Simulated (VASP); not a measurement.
# Ir (Fm-3m) in VASP: single point with PBE

Aim: the single point of Ir with PBE.

Program: VASP 6.6.1. These are calculated values, not measurements. Logs are shortened: lines on timing, memory, paths and dates and some standing lists are left out, and cuts for length are marked.

### 1 The cell of the first run

It takes space group Fm-3m (No. 225, cubic). Conventional cell: a = 3.871 Å, b = 3.871 Å, c = 3.871 Å, α = 90.00°, β = 90.00°, γ = 90.00°. Ir (site symmetry m-3m) has 12 Ir at 2.74 Å within 3.6 Å.

### 2 Single point, PBE

INCAR reads:

```
ALGO = Normal
EDIFF = 1E-6
ENCUT = 500
GGA = PE
GGA_COMPAT = False
ISIF = 2
ISMEAR = 0
LASPH = True
LCHARG = False
LREAL = False
LWAVE = False
NBANDS = 10
NELM = 120
PREC = Accurate
SIGMA = 0.1
```

KPOINTS reads:

```
k-points
0
Gamma
  18 18 18
```

POSCAR reads:

```
Ir
1.0
    0.0000000000      1.9352838191      1.9352838191
    1.9352838191      0.0000000000      1.9352838191
    1.9352838191      1.9352838191      0.0000000000
Ir
1
Direct
    0.0000000000      0.0000000000      0.0000000000
```

Potentials or basis: VASP PAW PBE potentials, release 64 (Ir).

The run is started by

```
$ cat potpaw_PBE.64/Ir/POTCAR > POTCAR
$ mpirun -np 1 vasp_std > vasp.out
```

OUTCAR:

```text
EDIFF = 1E-6
   ENCUT = 500
   GGA = PE
   ISIF = 2
   ISMEAR = 0
   LASPH = True
   LREAL = False
   NELM = 120
   PREC = Accurate

 ion  position               nearest neighbor table
   1  0.000  0.000  0.000-

  LATTYP: Found a face centered cubic cell.
 ALAT       =     3.8705676382

  Lattice vectors:

 A1 = (   0.0000000000,   1.9352838191,   1.9352838191)
 A2 = (   1.9352838191,   0.0000000000,   1.9352838191)
 A3 = (   1.9352838191,   1.9352838191,   0.0000000000)

Analysis of symmetry for initial positions (statically):
=====================================================================
 Subroutine PRICEL returns:
 Original cell was already a primitive cell.

 Routine SETGRP: Setting up the symmetry group for a
 face centered cubic supercell.

 Subroutine GETGRP returns: Found 48 space group operations
 (whereof 48 operations were pure point group operations)
 out of a pool of 48 trial point group operations.

The static configuration has the point symmetry O_h .

Analysis of symmetry for dynamics (positions and initial velocities):
=====================================================================
 Subroutine PRICEL returns:
 Original cell was already a primitive cell.

 Routine SETGRP: Setting up the symmetry group for a
 face centered cubic supercell.

 Subroutine GETGRP returns: Found 48 space group operations
 (whereof 48 operations were pure point group operations)
 out of a pool of 48 trial point group operations.

The dynamic configuration has the point symmetry O_h .

 Subroutine INISYM returns: Found 48 space group operations
 (whereof 48 operations are pure point group operations),
 and found     1 'primitive' translations

----------------------------------------------------------------------------------------

                                     Primitive cell

  volume of cell :      14.4965

  direct lattice vectors                    reciprocal lattice vectors
     0.000000000  1.935283819  1.935283819    -0.258360037  0.258360037  0.258360037
     1.935283819  0.000000000  1.935283819     0.258360037 -0.258360037  0.258360037
     1.935283819  1.935283819  0.000000000     0.258360037  0.258360037 -0.258360037

  length of vectors
     2.736904624  2.736904624  2.736904624     0.447492712  0.447492712  0.447492712

  position of ions in fractional coordinates (direct lattice)
     0.000000000  0.000000000  0.000000000

  ion indices of the primitive-cell ions
   primitive index   ion index
                 1           1

----------------------------------------------------------------------------------------

 KPOINTS: k-points

Automatic generation of k-mesh.
 Grid dimensions read from file:
 generate k-points for:   18   18   18

 Generating k-lattice:

  Cartesian coordinates                     Fractional coordinates (reciprocal lattice)
    -0.014353335  0.014353335  0.014353335     0.055555556  0.000000000  0.000000000
     0.014353335 -0.014353335  0.014353335     0.000000000  0.055555556  0.000000000
     0.014353335  0.014353335 -0.014353335     0.000000000  0.000000000  0.055555556

  Length of vectors
     0.024860706  0.024860706  0.024860706

  Shift w.r.t. Gamma in fractional coordinates (k-lattice)
     0.000000000  0.000000000  0.000000000

 Subroutine IBZKPT returns following result:
 ===========================================

 Found    195 irreducible k-points:

 Following reciprocal coordinates:
            Coordinates               Weight
  0.000000  0.000000  0.000000      1.000000
  0.055556  0.000000  0.000000      8.000000
  0.111111  0.000000  0.000000      8.000000
  0.166667  0.000000  0.000000      8.000000
  0.222222  0.000000  0.000000      8.000000
  0.277778  0.000000  0.000000      8.000000
[... 16 lines left out ...]
 -0.277778  0.055556  0.000000     24.000000
 -0.222222  0.055556  0.000000     24.000000
 [... further k-points ...]
   k-points           NKPTS =    195   k-points in BZ     NKDIM =    195   number of bands    NBANDS=     10
   number of dos      NEDOS =    301   number of ions     NIONS =      1
   total plane-waves  NPLWV =   8000
   dimension x,y,z NGX =    20 NGY =   20 NGZ =   20
   dimension x,y,z NGXF=    40 NGYF=   40 NGZF=   40
   ions per type =               1
   NGX,Y,Z   is equivalent  to a cutoff of  12.15, 12.15, 12.15 a.u.
   NGXF,Y,Z  is equivalent  to a cutoff of  24.30, 24.30, 24.30 a.u.
 SYSTEM =  unknown system
   PREC   = accura    normal or accurate (medium, high low for compatibility)
   ISTART =      0    job   : 0-new  1-cont  2-samecut
   ICHARG =      2    charge: 1-file 2-atom 10-const
   ISPIN  =      1    spin polarized calculation?
   LNONCOLLINEAR =      F non collinear calculations
   LSORBIT =      F    spin-orbit coupling
   LASPH  =      T    aspherical Exc in radial PAW
   ENCUT  =  500.0 eV  36.75 Ry    6.06 a.u.   4.99  4.99  4.99*2*pi/ulx,y,z
   NELM   =    120;   NELMIN=  2; NELMDL= -5     # of ELM steps
   EDIFF  = 0.1E-05   stopping-criterion for ELM
   LREAL  =      F    real-space projection
   EDIFFG = 0.1E-04   stopping-criterion for IOM
   NSW    =      0    number of steps for IOM
   IBRION =     -1    ionic relax: 0-MD 1-quasi-New 2-CG
   NFREE  =      0    steps in history (QN), initial steepest desc. (CG)
   ISIF   =      2    stress and relaxation
   ISYM   =      2    0-nonsym 1-usesym 2-fastsym
   POTIM  = 0.5000    time-step for ionic-motion
   TEBEG  =    0.0;   TEEND  =   0.0 temperature during run
   PSTRESS=    0.0 pullay stress
   NELECT =       9.0000    total number of electrons
   NUPDOWN=      -1.0000    fix difference up-down
   EMIN   =  10.00;   EMAX   =-10.00  energy-range for DOS
   EFERMI =   0.00;   METHOD = LEGACY
   ISMEAR =     0;   SIGMA  =   0.10  broadening in eV -4-tet -1-fermi 0-gaus
   EFERMI_NEDOS =   21; number of points for ismear=-14 and -15
   IALGO  =     38    algorithm
   IMIX   =      4    mixing-type and parameters
     AMIX     =   0.40;   BMIX     =  1.00
     AMIX_MAG =   1.60;   BMIX_MAG =  1.00
  volume/ion in A,a.u.               =      14.50        97.83
  Fermi-wavevector in a.u.,A,eV,Ry     =   1.396586  2.639165 26.537515  1.950452
  Thomas-Fermi vector in A             =   2.519926
   LORBIT       =      0    0 simple, 1 ext, 2 COOP (PROOUT), +10 PAW based schemes
   GGA     = PE    functional components
   LHFCALC =     F    Hartree Fock is set to
   AEXX    =    0.0000 exact exchange contribution
   IVDW    =     0    specifies the selected vdW correction
   LEPSILON=     F    determine dielectric tensor
   LRPA    =     F    only Hartree local field effects (RPA)
 non-spin polarized calculation
 Gauss-broadening in eV      SIGMA  =   0.10
  energy-cutoff  :      500.00
  volume of cell :       14.50
 maximum number of plane-waves:       380
   NGX =  9   NGY =  9   NGZ =  9

 number of electron       9.0000000 magnetization

 Free energy of the ion-electron system (eV)
  ---------------------------------------------------
  ext. energy  EPLUGINS =         0.00000000
  ---------------------------------------------------
  free energy    TOTEN  =        -8.85361872 eV

  energy without entropy =       -8.84825756  energy(sigma->0) =       -8.85093814

 E-fermi :  10.0183     XC(G=0): -13.8432

 val. band max:       10.0155274176   @ k =   0.5000   0.2222   0.1111
 cond. band min:      10.0226982808   @ k =   0.3333   0.1111   0.0556
 fundamental gap:      0.0071708632
 Fermi energy:        10.0182654265

 k-point     1 :       0.0000    0.0000    0.0000
  band No.  band energies     occupation
      1      -0.8707      2.00000
      2       6.2442      2.00000
      3       6.2442      2.00000
      4       6.2442      2.00000
      5       8.8302      2.00000
      6       8.8302      2.00000
      7      24.3588      0.00000
      8      29.8002      0.00000
      9      29.8002      0.00000
     10      29.8002      0.00000

 k-point     2 :       0.0556    0.0000    0.0000
  band No.  band energies     occupation
      1      -0.7366      2.00000
      2       6.1733      2.00000
      3       6.3022      2.00000
      4       6.3022      2.00000
      5       8.7932      2.00000
      6       8.7932      2.00000
      7      24.5883      0.00000
      8      29.0622      0.00000
      9      30.0182      0.00000
     10      30.0182      0.00000

 k-point     3 :       0.1111    0.0000    0.0000
  band No.  band energies     occupation
      1      -0.3477      2.00000
      2       5.9911      2.00000
      3       6.4541      2.00000
      4       6.4541      2.00000
      5       8.7126      2.00000
      6       8.7126      2.00000
      7      25.2182      0.00000
      8      27.6119      0.00000
      9      30.6515      0.00000
     10      30.6515      0.00000

 k-point     4 :       0.1667    0.0000    0.0000
  band No.  band energies     occupation
      1       0.2499      2.00000
      2       5.7838      2.00000
      3       6.6247      2.00000
      4       6.6247      2.00000
      5       8.6831      2.00000
      6       8.6831      2.00000
      7      25.8940      0.00000
      8      26.2118      0.00000
      9      31.6379      0.00000
     10      31.6379      0.00000
[... 222 lines left out ...]
 k-point    22 :      -0.3333    0.0556    0.0000
  band No.  band energies     occupation
      1       2.1725      2.00000
      2       6.3361      2.00000
      3       6.4716      2.00000
      4       6.7333      2.00000
      5       9.6250      2.00000
      6      10.4907      0.00000
      7      20.5038      0.00000
      8      25.2794      0.00000
      9      30.4288      0.00000
     10      32.4843      0.00000

 k-point    23 :      -0.2778    0.0556    0.0000
  band No.  band energies     occupation
      1       1.8765      2.00000
      2       5.9258      2.00000
      3       6.5436      2.00000
      4       6.6471      2.00000
      5       9.0259      2.00000
      6       9.9036      1.89503
      7      22.3593      0.00000
      8      26.2078      0.00000
      9      31.4368      0.00000
     10      33.5817      0.00000

 k-point    24 :      -0.2222    0.0556    0.0000
  band No.  band energies     occupation
      1       1.3015      2.00000
      2       5.5994      2.00000
      3       6.6856      2.00000
      4       6.7746      2.00000
      5       8.5591      2.00000
      6       9.3835      2.00000
      7      24.0425      0.00000
      8      26.8165      0.00000
      9      31.7747      0.00000
     10      33.0127      0.00000

 [... further k-points ...]

------------------------ aborting loop because EDIFF is reached ----------------------------------------

  FORCE on cell =-STRESS in cart. coord.  units (eV):
  Direction    XX          YY          ZZ          XY          YZ          ZX
  --------------------------------------------------------------------------------------
  -------------------------------------------------------------------------------------
  Total        0.0429159      0.0429159      0.0429159      0.0000000     -0.0000000      0.0000000
  in kB        4.7431284      4.7431284      4.7431284      0.0000000     -0.0000000      0.0000000
  external PRESSURE =       4.7431284 kB  Pullay stress =       0.0000000 kB

 VOLUME and BASIS-vectors are now :
 -----------------------------------------------------------------------------
  energy-cutoff  :      500.00
  volume of cell :       14.50
      direct lattice vectors                 reciprocal lattice vectors
     0.000000000  1.935283819  1.935283819    -0.258360037  0.258360037  0.258360037
     1.935283819  0.000000000  1.935283819     0.258360037 -0.258360037  0.258360037
     1.935283819  1.935283819  0.000000000     0.258360037  0.258360037 -0.258360037

 POSITION                                       TOTAL-FORCE (eV/Angst)
 -----------------------------------------------------------------------------------
      0.00000      0.00000      0.00000         0.000000      0.000000      0.000000
 -----------------------------------------------------------------------------------
    total drift:                                0.000000      0.000000     -0.000000

  FREE ENERGIE OF THE ION-ELECTRON SYSTEM (eV)
  ---------------------------------------------------
  free  energy   TOTEN  =        -8.8536187190 eV

  energy  without entropy=       -8.8482575585  energy(sigma->0) =       -8.85093814
```

Run time: 21 s. Hardware: 1 thread of Intel Xeon 8481C, shared host; peak memory 0.15 GiB.

What came out:

```
Free energy            : -8.8536 eV
Pressure               : 0.5 GPa
Band gap on the k mesh : zero (an odd number of electrons rules out a gap without spin polarisation)
```

Levels at points of the mesh, in eV from the Fermi level:
```
           k point  band 2  band 3  band 4  band 5  band 6  band 7
(0.00, 0.00, 0.00)   -3.77   -3.77   -3.77   -1.19   -1.19   14.34
(0.50, 0.00, 0.00)   -3.87   -3.87   -0.73    0.82    0.82    6.99
(0.50, 0.50, 0.00)   -7.11    0.79    1.38    1.38    1.67   10.15
```

Caveat: spin-orbit coupling is left out, which moves the levels of the heavy elements.
